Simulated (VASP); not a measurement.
# InPt (R-3m) in VASP: single point with LDA

Aim: the single point of InPt with LDA.

All numbers are computed with VASP 6.6.1; they aren't measurements. Logs are shortened: lines on timing, memory, paths and dates and some standing lists are left out, and cuts for length are marked.

**1. The cell of the first run**

It takes space group R-3m (No. 166, trigonal). Conventional cell: a = 3.165 Å, b = 3.165 Å, c = 12.986 Å, α = 90.00°, β = 90.00°, γ = 120.00°. In (site symmetry -3m) has 6 Pt at 2.83 Å and 6 In at 3.16 Å within 3.7 Å. Pt (site symmetry -3m) has 6 In at 2.83 Å and 6 Pt at 3.16 Å within 3.7 Å.

**2. Single point, LDA**

The input, INCAR:

```
PREC     = Accurate       # precision mode
ENCUT    = 500            # plane-wave cutoff, eV
EDIFF    = 1E-6           # SCF threshold, eV
ISMEAR   = 0              # smearing method
SIGMA    = 0.1            # smearing width, eV
LREAL    = False          # projectors in reciprocal space
LASPH    = True           # aspherical terms in the spheres
NELM     = 120            # most SCF steps
ALGO     = Normal         # electronic algorithm
ISIF     = 2              # what is computed and relaxed
LWAVE    = False          # write WAVECAR
LCHARG   = True           # write CHGCAR
GGA      = CA             # functional
LELF     = True           # ELF
LVHAR    = True         
NBANDS   = 18             # bands
GGA_COMPAT= False
```

The input, KPOINTS:

```
Automatic mesh
0
Gamma
  6 6 6
```

The input, POSCAR:

```
InPt
1.0
    1.5824430615      0.9136239275      4.3286344515
   -1.5824430615      0.9136239275      4.3286344515
    0.0000000000     -1.8272478551      4.3286344515
In Pt
1 1
Direct
    0.5000000000      0.5000000000      0.5000000000
    0.0000000000      0.0000000000      0.0000000000
```

Potentials or basis: VASP PAW LDA potentials, release 64 (In_d, Pt).

The run is started by

```sh
$ cat potpaw_LDA.64/In_d/POTCAR potpaw_LDA.64/Pt/POTCAR > POTCAR
$ mpirun -np 1 vasp_std > vasp.out
```

OUTCAR:

```text
PREC = Accurate
   ENCUT = 500
   EDIFF = 1E-6
   ISMEAR = 0
   LREAL = False
   LASPH = True
   NELM = 120
   ISIF = 2
   GGA = CA

 ion  position               nearest neighbor table
   1  0.500  0.500  0.500-   2 2.83   2 2.83   2 2.83   2 2.83   2 2.83   2 2.83
   2  0.000  0.000  0.000-   1 2.83   1 2.83   1 2.83   1 2.83   1 2.83   1 2.83

  LATTYP: Found a trigonal (rhomboedric) cell.
 ALAT       =     4.6985009246
 COS(alpha) =     0.7731349751

  Lattice vectors:

 A1 = (   1.5824430615,   0.9136239275,   4.3286344515)
 A2 = (  -1.5824430615,   0.9136239275,   4.3286344515)
 A3 = (   0.0000000000,  -1.8272478551,   4.3286344515)

Analysis of symmetry for initial positions (statically):
=====================================================================
 Subroutine PRICEL returns:
 Original cell was already a primitive cell.

 Routine SETGRP: Setting up the symmetry group for a
 trigonal (rhombohedral) supercell.

 Subroutine GETGRP returns: Found 12 space group operations
 (whereof 12 operations were pure point group operations)
 out of a pool of 12 trial point group operations.

The static configuration has the point symmetry D_3d.

Analysis of symmetry for dynamics (positions and initial velocities):
=====================================================================
 Subroutine PRICEL returns:
 Original cell was already a primitive cell.

 Routine SETGRP: Setting up the symmetry group for a
 trigonal (rhombohedral) supercell.

 Subroutine GETGRP returns: Found 12 space group operations
 (whereof 12 operations were pure point group operations)
 out of a pool of 12 trial point group operations.

The dynamic configuration has the point symmetry D_3d.

 Subroutine INISYM returns: Found 12 space group operations
 (whereof 12 operations are pure point group operations),
 and found     1 'primitive' translations

----------------------------------------------------------------------------------------

                                     Primitive cell

  volume of cell :      37.5489

  direct lattice vectors                    reciprocal lattice vectors
     1.582443062  0.913623927  4.328634452     0.315967135  0.182423710  0.077006580
    -1.582443062  0.913623927  4.328634452    -0.315967135  0.182423710  0.077006580
     0.000000000 -1.827247855  4.328634452     0.000000000 -0.364847421  0.077006580

  length of vectors
     4.698500925  4.698500925  4.698500925     0.372885577  0.372885577  0.372885577

  position of ions in fractional coordinates (direct lattice)
     0.500000000  0.500000000  0.500000000
     0.000000000  0.000000000  0.000000000

  ion indices of the primitive-cell ions
   primitive index   ion index
                 1           1
                 2           2

----------------------------------------------------------------------------------------

 KPOINTS: Automatic mesh

Automatic generation of k-mesh.
 Grid dimensions read from file:
 generate k-points for:    6    6    6

 Generating k-lattice:

  Cartesian coordinates                     Fractional coordinates (reciprocal lattice)
     0.052661189  0.030403952  0.012834430     0.166666667 -0.000000000 -0.000000000
    -0.052661189  0.030403952  0.012834430    -0.000000000  0.166666667 -0.000000000
     0.000000000 -0.060807903  0.012834430    -0.000000000 -0.000000000  0.166666667

  Length of vectors
     0.062147596  0.062147596  0.062147596

  Shift w.r.t. Gamma in fractional coordinates (k-lattice)
     0.000000000  0.000000000  0.000000000

 Subroutine IBZKPT returns following result:
 ===========================================

 Found     32 irreducible k-points:

 Following reciprocal coordinates:
            Coordinates               Weight
  0.000000  0.000000  0.000000      1.000000
  0.166667  0.000000  0.000000      6.000000
  0.333333  0.000000  0.000000      6.000000
  0.500000  0.000000  0.000000      3.000000
  0.166667  0.166667  0.000000      6.000000
  0.333333  0.166667  0.000000     12.000000
[... 16 lines left out ...]
  0.500000  0.500000  0.166667      6.000000
 -0.333333  0.500000  0.166667     12.000000
 [... further k-points ...]
   k-points           NKPTS =     32   k-points in BZ     NKDIM =     32   number of bands    NBANDS=     18
   number of dos      NEDOS =    301   number of ions     NIONS =      2
   total plane-waves  NPLWV =  46656
   dimension x,y,z NGX =    36 NGY =   36 NGZ =   36
   dimension x,y,z NGXF=    72 NGYF=   72 NGZF=   72
   ions per type =               1   1
   NGX,Y,Z   is equivalent  to a cutoff of  12.74, 12.74, 12.74 a.u.
   NGXF,Y,Z  is equivalent  to a cutoff of  25.48, 25.48, 25.48 a.u.
 SYSTEM =  unknown system
   PREC   = accura    normal or accurate (medium, high low for compatibility)
   ISTART =      0    job   : 0-new  1-cont  2-samecut
   ICHARG =      2    charge: 1-file 2-atom 10-const
   ISPIN  =      1    spin polarized calculation?
   LNONCOLLINEAR =      F non collinear calculations
   LSORBIT =      F    spin-orbit coupling
   LASPH  =      T    aspherical Exc in radial PAW
   ENCUT  =  500.0 eV  36.75 Ry    6.06 a.u.   8.57  8.57  8.57*2*pi/ulx,y,z
   NELM   =    120;   NELMIN=  2; NELMDL= -5     # of ELM steps
   EDIFF  = 0.1E-05   stopping-criterion for ELM
   LREAL  =      F    real-space projection
[... 7 lines left out ...]
   TEBEG  =    0.0;   TEEND  =   0.0 temperature during run
   PSTRESS=    0.0 pullay stress
   NELECT =      23.0000    total number of electrons
   NUPDOWN=      -1.0000    fix difference up-down
   EMIN   =  10.00;   EMAX   =-10.00  energy-range for DOS
   EFERMI =   0.00;   METHOD = LEGACY
   ISMEAR =     0;   SIGMA  =   0.10  broadening in eV -4-tet -1-fermi 0-gaus
   EFERMI_NEDOS =   21; number of points for ismear=-14 and -15
   IALGO  =     38    algorithm
   IMIX   =      4    mixing-type and parameters
     AMIX     =   0.40;   BMIX     =  1.00
     AMIX_MAG =   1.60;   BMIX_MAG =  1.00
  volume/ion in A,a.u.               =      18.77       126.70
  Fermi-wavevector in a.u.,A,eV,Ry     =   1.390331  2.627345 26.300337  1.933020
  Thomas-Fermi vector in A             =   2.514276
   LORBIT       =      0    0 simple, 1 ext, 2 COOP (PROOUT), +10 PAW based schemes
   GGA     = CA    functional components
   LHFCALC =     F    Hartree Fock is set to
   AEXX    =    0.0000 exact exchange contribution
   IVDW    =     0    specifies the selected vdW correction
   LEPSILON=     F    determine dielectric tensor
   LRPA    =     F    only Hartree local field effects (RPA)
 non-spin polarized calculation
 Gauss-broadening in eV      SIGMA  =   0.10
  energy-cutoff  :      500.00
  volume of cell :       37.55
 maximum number of plane-waves:       969
 NGX is ok and might be reduce to    36

 number of electron      22.9999999 magnetization

 Free energy of the ion-electron system (eV)
  ---------------------------------------------------
  ext. energy  EPLUGINS =         0.00000000
  ---------------------------------------------------
  free energy    TOTEN  =       -11.17696572 eV

  energy without entropy =      -11.17168967  energy(sigma->0) =      -11.17432770

 E-fermi :   9.7473     XC(G=0): -12.2888

 val. band max:        9.6941793365   @ k =  -0.3333   0.5000   0.1667
 cond. band min:       9.8526171852   @ k =  -0.3333   0.3333   0.1667
 fundamental gap:      0.1584378487
 Fermi energy:         9.7472888543

 k-point     1 :       0.0000    0.0000    0.0000
  band No.  band energies     occupation
      1      -5.0727      2.00000
      2      -5.0433      2.00000
      3      -5.0433      2.00000
      4      -4.7291      2.00000
      5      -4.7291      2.00000
      6      -0.8311      2.00000
[... 10 lines left out ...]
     17      22.3775      0.00000
     18      24.7957      0.00000

 k-point     2 :       0.1667    0.0000    0.0000
  band No.  band energies     occupation
      1      -5.0968      2.00000
      2      -4.9637      2.00000
      3      -4.9315      2.00000
      4      -4.7969      2.00000
      5      -4.7365      2.00000
      6      -0.1751      2.00000
[... 10 lines left out ...]
     17      21.5462      0.00000
     18      23.0875      0.00000

 k-point     3 :       0.3333    0.0000    0.0000
  band No.  band energies     occupation
      1      -5.1967      2.00000
      2      -4.9287      2.00000
      3      -4.7660      2.00000
      4      -4.7647      2.00000
      5      -4.6838      2.00000
      6       1.7177      2.00000
[... 10 lines left out ...]
     17      19.8392      0.00000
     18      21.1509      0.00000

 k-point     4 :       0.5000    0.0000    0.0000
  band No.  band energies     occupation
      1      -5.2473      2.00000
      2      -4.9923      2.00000
      3      -4.7691      2.00000
      4      -4.6695      2.00000
      5      -4.5664      2.00000
      6       3.8060      2.00000
[... 10 lines left out ...]
     17      19.5085      0.00000
     18      19.8557      0.00000

 k-point     5 :       0.1667    0.1667    0.0000
  band No.  band energies     occupation
      1      -5.0970      2.00000
      2      -4.9649      2.00000
      3      -4.9323      2.00000
      4      -4.7937      2.00000
      5      -4.7426      2.00000
      6      -0.0845      2.00000
[... 10 lines left out ...]
     17      20.8493      0.00000
     18      23.4124      0.00000

 k-point     6 :       0.3333    0.1667    0.0000
  band No.  band energies     occupation
      1      -5.0890      2.00000
      2      -4.9391      2.00000
      3      -4.8905      2.00000
      4      -4.7883      2.00000
      5      -4.7141      2.00000
      6       1.2673      2.00000
[... 10 lines left out ...]
     17      20.8079      0.00000
     18      23.3952      0.00000

 k-point     7 :       0.5000    0.1667    0.0000
  band No.  band energies     occupation
      1      -5.1171      2.00000
      2      -4.9682      2.00000
      3      -4.8311      2.00000
      4      -4.7579      2.00000
      5      -4.6364      2.00000
      6       3.5334      2.00000
[... 10 lines left out ...]
     17      19.1375      0.00000
     18      21.1821      0.00000

 k-point     8 :      -0.3333    0.1667    0.0000
  band No.  band energies     occupation
      1      -5.1157      2.00000
      2      -4.9601      2.00000
      3      -4.8366      2.00000
      4      -4.7562      2.00000
      5      -4.6423      2.00000
      6       3.3397      2.00000
[... 10 lines left out ...]
     17      17.6634      0.00000
     18      23.1589      0.00000
[... 229 lines left out ...]
     17      21.1923      0.00000
     18      24.2977      0.00000

 k-point    20 :       0.5000    0.3333    0.1667
  band No.  band energies     occupation
      1      -5.0964      2.00000
      2      -4.9402      2.00000
      3      -4.9102      2.00000
      4      -4.7733      2.00000
      5      -4.7098      2.00000
      6       1.8532      2.00000
[... 10 lines left out ...]
     17      22.5353      0.00000
     18      23.3722      0.00000

 k-point    21 :      -0.3333    0.3333    0.1667
  band No.  band energies     occupation
      1      -5.1364      2.00000
      2      -4.9974      2.00000
      3      -4.8325      2.00000
      4      -4.7605      2.00000
      5      -4.6323      2.00000
      6       3.7214      2.00000
[... 10 lines left out ...]
     17      19.3562      0.00000
     18      22.2423      0.00000

 k-point    22 :      -0.1667    0.3333    0.1667
  band No.  band energies     occupation
      1      -5.1308      2.00000
      2      -4.9849      2.00000
      3      -4.8417      2.00000
      4      -4.7581      2.00000
      5      -4.6444      2.00000
      6       3.3119      2.00000
[... 10 lines left out ...]
     17      18.9649      0.00000
     18      23.5866      0.00000

 k-point    23 :       0.5000    0.5000    0.1667
  band No.  band energies     occupation
      1      -5.2211      2.00000
      2      -4.9917      2.00000
      3      -4.7873      2.00000
      4      -4.7684      2.00000
      5      -4.6804      2.00000
      6       2.4122      2.00000
[... 10 lines left out ...]
     17      20.8434      0.00000
     18      23.4979      0.00000

 k-point    24 :      -0.3333    0.5000    0.1667
  band No.  band energies     occupation
      1      -5.1545      2.00000
      2      -5.0161      2.00000
      3      -4.8393      2.00000
      4      -4.7624      2.00000
      5      -4.6351      2.00000
      6       3.5522      2.00000
[... 10 lines left out ...]
     17      20.7258      0.00000
     18      23.0355      0.00000

 [... further k-points ...]

------------------------ aborting loop because EDIFF is reached ----------------------------------------

  FORCE on cell =-STRESS in cart. coord.  units (eV):
  Direction    XX          YY          ZZ          XY          YZ          ZX
  --------------------------------------------------------------------------------------
  -------------------------------------------------------------------------------------
  Total       -1.9980671     -1.9980671     -2.8859061      0.0000000      0.0000000     -0.0000000
  in kB      -85.2556018    -85.2556018   -123.1388406      0.0000000      0.0000000     -0.0000000
  external PRESSURE =     -97.8833481 kB  Pullay stress =       0.0000000 kB

 VOLUME and BASIS-vectors are now :
 -----------------------------------------------------------------------------
  energy-cutoff  :      500.00
  volume of cell :       37.55
      direct lattice vectors                 reciprocal lattice vectors
     1.582443062  0.913623927  4.328634452     0.315967135  0.182423710  0.077006580
    -1.582443062  0.913623927  4.328634452    -0.315967135  0.182423710  0.077006580
     0.000000000 -1.827247855  4.328634452     0.000000000 -0.364847421  0.077006580

 POSITION                                       TOTAL-FORCE (eV/Angst)
 -----------------------------------------------------------------------------------
      0.00000     -0.00000      6.49295         0.000000      0.000000     -0.000000
      0.00000      0.00000      0.00000        -0.000000      0.000000      0.000000
 -----------------------------------------------------------------------------------
    total drift:                                0.000000     -0.000000      0.000000

  FREE ENERGIE OF THE ION-ELECTRON SYSTEM (eV)
  ---------------------------------------------------
  free  energy   TOTEN  =       -11.1769657214 eV

  energy  without entropy=      -11.1716896710  energy(sigma->0) =      -11.17432770
```

Wall time 53 s (1 thread of Intel Xeon 8481C, shared host); peak memory 0.18 GiB.

What came out:

```
Free energy            : -11.1770 eV
Pressure               : -9.8 GPa
Band gap on the k mesh : zero (an odd number of electrons rules out a gap without spin polarisation)
```

Caveat: the k points lie up to 0.39 Å⁻¹ apart, too coarse for converged energies and pressures of a metal; spin-orbit coupling is left out, which moves the levels of the heavy elements.

The gap in the log of VASP goes by the Fermi energy; the results here count the filled bands.